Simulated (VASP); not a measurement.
Runs of VASP 6.6.1 on BN. The structure is that of space group Fmm2 (No. 42), or close to it. The cells are those of the table. 

```csv
cell,gap on the mesh (eV),pressure (GPa),largest force (eV/Å)
"a = 4.166, b = 2.535, c = 3.762 Å, angles 80.3, 36.8, 62.9°, 2 atoms",3.67,-12.2,0.01
"a = 3.999, b = 2.433, c = 3.611 Å, angles 80.3, 36.8, 62.9°, 2 atoms",(c),(a),0.02
"a = 4.219, b = 2.567, c = 3.809 Å, angles 80.3, 36.8, 62.9°, 2 atoms",3.65,-19.0,0.01
"a = 4.057, b = 2.468, c = 3.662 Å, angles 80.3, 36.8, 62.9°, 2 atoms",3.71,5.9,0.02
"a = 4.112, b = 2.502, c = 3.713 Å, angles 80.3, 36.8, 62.9°, 2 atoms",(b),-4.0,0.01
```

Alike in all rows: task single point; level LDA; potentials or basis VASP PAW LDA potentials, release 64 (B, N); no spin polarisation; k mesh 10 × 10 × 10; cutoff (eV) 600; smearing gaussian 0.01 eV.

Problem. Estimate the missing entries.

Solution. (a) 17.8; (b) 3.69; (c) 3.72.

Caveats: the stress differs along the axes, from -18 to -1 GPa (at least some runs); the stress differs along the axes, from -1 to 27 GPa (at least some runs); the stress differs along the axes, from -28 to -1 GPa (at least some runs); the stress differs along the axes, from -1 to 10 GPa (at least some runs); the cell stands under tension (at least some runs).

A k mesh can miss the band edges.

Timing: 5 timed runs behind this (LDA single point; inputs of 2 atoms) took 31 to 48 s of wall time each (median 34 s), on one MPI rank of AMD EPYC 7R13 (Zen 3). Launch command: `mpirun -np 1 vasp_std > vasp.out`. The hosts were shared, so the times are rough.
